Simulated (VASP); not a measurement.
# In2Sb (P6_3/mmc) in VASP: settings compared, part 2 of 2

VASP 6.6.1. The steps go on from the part before.

## (3) Single point, PBEsol+D3(BJ)

This run uses another cell than the first one, of 24.89 Å³/atom.

INCAR reads:

```
SYSTEM = In2Sb
PREC = Accurate
ENCUT = 520
EDIFF = 1E-7
ISMEAR = 0
SIGMA = 0.1
LREAL = .False.
LASPH = .True.
NELM = 60
ALGO = Fast
ISIF = 2
LWAVE = .False.
LCHARG = .False.
GGA = PS
IVDW = 12
NBANDS = 40
```

KPOINTS reads:

```
regular mesh
0
Gamma
  12 12 6
  0 0 0
```

POSCAR reads:

```
In2Sb
1.0
    5.2453277591      0.0000000000      0.0000000000
   -2.6226638796      4.5425870906      0.0000000000
    0.0000000000      0.0000000000      6.2676304912
In Sb
4 2
Direct
    0.6666666667      0.3333333333      0.2500000000
    0.3333333333      0.6666666667      0.7500000000
    0.0000000000      0.0000000000      0.5000000000
    0.0000000000      0.0000000000      0.0000000000
    0.6666666667      0.3333333333      0.7500000000
    0.3333333333      0.6666666667      0.2500000000
```

Potentials or basis: VASP PAW PBE potentials, release 64 (In_d, Sb).

The run is started by

```sh
$ cat potpaw_PBE.64/In_d/POTCAR potpaw_PBE.64/Sb/POTCAR > POTCAR
$ mpirun -np 1 vasp_std > vasp.out
```

OUTCAR:

```text
SYSTEM = In2Sb
   PREC = Accurate
   ENCUT = 520
   EDIFF = 1E-7
   ISMEAR = 0
   LREAL = .False.
   LASPH = .True.
   NELM = 60
   ISIF = 2
   GGA = PS
   IVDW = 12
 IVDW          = 12

 ion  position               nearest neighbor table
   1  0.667  0.333  0.250-   6 3.03   6 3.03   6 3.03   5 3.13   5 3.13   3 3.41   4 3.41   3 3.41
                             4 3.41   3 3.41   4 3.41
   2  0.333  0.667  0.750-   5 3.03   5 3.03   5 3.03   6 3.13   6 3.13   3 3.41   4 3.41   4 3.41
                             3 3.41   4 3.41   3 3.41
   3  0.000  0.000  0.500-   4 3.13   4 3.13   1 3.41   5 3.41   6 3.41   2 3.41   1 3.41   5 3.41
                             2 3.41   6 3.41   1 3.41   5 3.41   2 3.41   6 3.41
   4  0.000  0.000  0.000-   3 3.13   3 3.13   1 3.41   5 3.41   6 3.41   2 3.41   1 3.41   5 3.41
                             2 3.41   6 3.41   1 3.41   5 3.41   2 3.41   6 3.41
   5  0.667  0.333  0.750-   2 3.03   2 3.03   2 3.03   1 3.13   1 3.13   3 3.41   4 3.41   3 3.41
                             4 3.41   3 3.41   4 3.41
   6  0.333  0.667  0.250-   1 3.03   1 3.03   1 3.03   2 3.13   2 3.13   3 3.41   4 3.41   4 3.41
                             3 3.41   4 3.41   3 3.41

  LATTYP: Found a hexagonal cell.
 ALAT       =     5.2453277591
 C/A-ratio  =     1.1948977793

  Lattice vectors:

 A1 = (   5.2453277591,   0.0000000000,   0.0000000000)
 A2 = (  -2.6226638796,   4.5425870906,   0.0000000000)
 A3 = (   0.0000000000,   0.0000000000,   6.2676304912)

Analysis of symmetry for initial positions (statically):
=====================================================================
 Subroutine PRICEL returns:
 Original cell was already a primitive cell.

 Routine SETGRP: Setting up the symmetry group for a
 hexagonal supercell.

 Subroutine GETGRP returns: Found 24 space group operations
 (whereof 12 operations were pure point group operations)
 out of a pool of 24 trial point group operations.

The static configuration has the point symmetry D_3d.
 The point group associated with its full space group is D_6h.

Analysis of symmetry for dynamics (positions and initial velocities):
=====================================================================
 Subroutine PRICEL returns:
 Original cell was already a primitive cell.
[... 145 lines left out ...]
   IVDW    =    12    specifies the selected vdW correction
   LEPSILON=     F    determine dielectric tensor
   LRPA    =     F    only Hartree local field effects (RPA)
 non-spin polarized calculation
 RMM-DIIS sequential band-by-band and
 Gauss-broadening in eV      SIGMA  =   0.10
  energy-cutoff  :      520.00
  volume of cell :      149.34
 maximum number of plane-waves:      4037
 NGX is ok and might be reduce to    40

 number of electron      62.0000000 magnetization

 Free energy of the ion-electron system (eV)
  ---------------------------------------------------
  ext. energy  EPLUGINS =         0.00000000
  ---------------------------------------------------
  free energy    TOTEN  =       -21.03069083 eV

  energy without entropy =      -21.01963233  energy(sigma->0) =      -21.02516158

 E-fermi :   8.3865     XC(G=0): -10.6401

 val. band max:        8.3833033179   @ k =   0.4167   0.0000   0.1667
 cond. band min:       8.4084635972   @ k =   0.4167   0.1667   0.1667
 fundamental gap:      0.0251602793
 Fermi energy:         8.3864739335

 k-point     1 :       0.0000    0.0000    0.0000
  band No.  band energies     occupation
      1      -6.4108      2.00000
      2      -6.3619      2.00000
      3      -6.3619      2.00000
      4      -6.2831      2.00000
      5      -6.2831      2.00000
      6      -6.2558      2.00000
[... 1021 lines left out ...]
     39      13.1334      0.00000
     40      13.6043      0.00000

 [... further k-points ...]

------------------------ aborting loop because EDIFF is reached ----------------------------------------

 Edisp (eV)   -2.59158

 E8    (eV) :    -1.8409

  FORCE on cell =-STRESS in cart. coord.  units (eV):
  Direction    XX          YY          ZZ          XY          YZ          ZX
  --------------------------------------------------------------------------------------
  -------------------------------------------------------------------------------------
  Total       0.03969     0.03969     0.03756    -0.00000    -0.00000    -0.00000
  in kB       0.42581     0.42581     0.40300    -0.00000    -0.00000    -0.00000
  external pressure =        0.42 kB  Pullay stress =        0.00 kB

 VOLUME and BASIS-vectors are now :
 -----------------------------------------------------------------------------
  energy-cutoff  :      520.00
  volume of cell :      149.34
      direct lattice vectors                 reciprocal lattice vectors
     5.245327759  0.000000000  0.000000000     0.190645856  0.110069436  0.000000000
    -2.622663880  4.542587091  0.000000000     0.000000000  0.220138872  0.000000000
     0.000000000  0.000000000  6.267630491     0.000000000  0.000000000  0.159549929

 POSITION                                       TOTAL-FORCE (eV/Angst)
 -----------------------------------------------------------------------------------
      2.62266      1.51420      1.56691        -0.000000     -0.000000      0.000000
     -0.00000      3.02839      4.70072         0.000000      0.000000      0.000000
      0.00000      0.00000      3.13382        -0.000000     -0.000000      0.000000
      0.00000      0.00000      0.00000        -0.000000     -0.000000      0.000000
      2.62266      1.51420      4.70072         0.000000     -0.000000     -0.000000
     -0.00000      3.02839      1.56691        -0.000000      0.000000     -0.000000
 -----------------------------------------------------------------------------------
    total drift:                               -0.000000      0.000000     -0.000000

  FREE ENERGIE OF THE ION-ELECTRON SYSTEM (eV)
  ---------------------------------------------------
  free  energy   TOTEN  =       -23.6222741574 eV

  energy  without entropy=      -23.6112156584  energy(sigma->0) =      -23.61674491
```

stdout:

```text
POSCAR found type information on POSCAR InSb
 POSCAR found :  2 types and       6 ions
 scaLAPACK will be used
 -----------------------------------------------------------------------------
|                                                                             |
|                                                                             |
|     You enforced a specific xc type in the INCAR file but a different       |
|     I HOPE YOU KNOW WHAT YOU ARE DOING!                                     |
|                                                                             |
 -----------------------------------------------------------------------------

 LDA part: xc-table for (Slater+PW92), standard interpolation
 POSCAR, INCAR and KPOINTS ok, starting setup
 FFT: planning ... GRIDC
 FFT: planning ... GRID_SOFT
 FFT: planning ... GRID
 WAVECAR not read
 entering main loop
```

Wall time 4.7 min (1 thread of AMD EPYC 9R45 (Zen 5), shared host); peak memory 0.48 GiB.

Results:

* Free energy: -23.6223 eV
* Pressure: 0.0 GPa
* Band gap on the k mesh: zero (bands 31 and 32 overlap by 2.49 eV)
* Dispersion energy per atom: -0.432 eV

Levels at points of the mesh, in eV from the Fermi level:
| k point | band 28 | band 29 | band 30 | band 31 | band 32 | band 33 | band 34 | band 35 |
| --- | --- | --- | --- | --- | --- | --- | --- | --- |
| (0.00, 0.00, 0.00) | -2.15 | -2.15 | -1.05 | -0.83 | -0.35 | -0.35 | 0.46 | 0.53 |
| (0.50, 0.00, 0.00) | -3.87 | -1.65 | -1.63 | -1.29 | 1.31 | 1.75 | 2.33 | 3.64 |
| (0.00, 0.00, 0.50) | -2.12 | -2.12 | -2.12 | -0.93 | -0.93 | -0.54 | -0.54 | -0.54 |
| (0.50, 0.00, 0.50) | -3.52 | -0.26 | -0.26 | 0.83 | 0.83 | 2.94 | 2.94 | 3.23 |

Caveat: the PAW data sets were made with another functional, which shifts forces and pressure a little; spin-orbit coupling is left out, which moves the levels of the heavy elements.

## (4) Single point, PBEsol+D3(BJ)

This run uses another cell than the first one, of 25.03 Å³/atom.

INCAR reads:

```
ALGO     = Fast           # electronic algorithm
EDIFF    = 1E-6           # SCF threshold, eV
ENCUT    = 520            # plane-wave cutoff, eV
GGA      = PS             # functional
ISIF     = 2              # what is computed and relaxed
ISMEAR   = 0              # smearing method
IVDW     = 12             # dispersion correction
LASPH    = T              # aspherical terms in the spheres
LCHARG   = F              # write CHGCAR
LREAL    = F              # projectors in reciprocal space
LWAVE    = F              # write WAVECAR
NBANDS   = 40             # bands
NELM     = 80             # most SCF steps
PREC     = Accurate       # precision mode
SIGMA    = 0.1            # smearing width, eV
```

KPOINTS reads:

```
k-points
0
Gamma
  12 12 6
```

POSCAR, as its differences from that of step 3:

```diff
@@ -2,5 +2,5 @@
 1.0
-    5.2453277591      0.0000000000      0.0000000000
-   -2.6226638796      4.5425870906      0.0000000000
-    0.0000000000      0.0000000000      6.2676304912
+    5.2544390360      0.0000000000      0.0000000000
+   -2.6272195180      4.5504776878      0.0000000000
+    0.0000000000      0.0000000000      6.2801097608
 In Sb
```

The run is started by

```sh
$ cat potpaw_PBE.64/In_d/POTCAR potpaw_PBE.64/Sb/POTCAR > POTCAR
$ mpirun -np 1 vasp_std > vasp.out
```

It took 5.3 min on 1 thread of AMD EPYC 9R45 (Zen 5), shared host; peak memory 0.48 GiB.

The run converged. Its results:

| Property | Result |
| --- | --- |
| Free energy | -23.6218 eV |
| Pressure | -0.3 GPa |
| Band gap on the k mesh | zero (bands 31 and 32 overlap by 2.47 eV) |
| Dispersion energy per atom | -0.429 eV |

Levels at points of the mesh, in eV from the Fermi level:
```csv
k point,band 28,band 29,band 30,band 31,band 32,band 33,band 34,band 35
"(0.00, 0.00, 0.00)",-2.13,-2.13,-1.07,-0.82,-0.34,-0.34,0.44,0.52
"(0.50, 0.00, 0.00)",-3.86,-1.64,-1.63,-1.29,1.32,1.73,2.32,3.64
"(0.00, 0.00, 0.50)",-2.11,-2.11,-2.11,-0.93,-0.93,-0.53,-0.53,-0.53
"(0.50, 0.00, 0.50)",-3.49,-0.26,-0.26,0.83,0.83,2.92,2.92,3.21
```

Caveat: three body term missing; the PAW data sets were made with another functional, which shifts forces and pressure a little; spin-orbit coupling is left out, which moves the levels of the heavy elements.

## (5) The runs side by side

```tsv
level	cell	k mesh	further INCAR settings	gap on the mesh (eV)	pressure (GPa)
PBEsol	a = 5.380, b = 5.380, c = 6.723 Å, angles 90.0, 90.0, 120.0°, 6 atoms	6 × 6 × 4	ALGO = Fast; EDIFF = 1e-06; NBANDS = 40	none	-2.4
PBEsol+D3(BJ)	a = 5.245, b = 5.245, c = 6.268 Å, angles 90.0, 90.0, 120.0°, 6 atoms	12 × 12 × 6	ALGO = Fast; EDIFF = 1e-07; NBANDS = 40	none	0.0
PBEsol+D3(BJ)	a = 5.254, b = 5.254, c = 6.280 Å, angles 90.0, 90.0, 120.0°, 6 atoms	12 × 12 × 6	ALGO = Fast; EDIFF = 1e-06; NBANDS = 40	none	-0.3
```

Alike in all rows: task single point; potentials or basis VASP PAW PBE potentials, release 64 (In_d, Sb); no spin polarisation; cutoff (eV) 520; smearing gaussian 0.1 eV.

Caveats: the PAW data sets were made with another functional, which shifts forces and pressure a little; spin-orbit coupling is left out, which moves the levels of the heavy elements; three body term missing (at least some runs).

Absolute energies hang on the potentials; compare differences alone.

The gap in the log of VASP goes by the Fermi energy; the results here count the filled bands.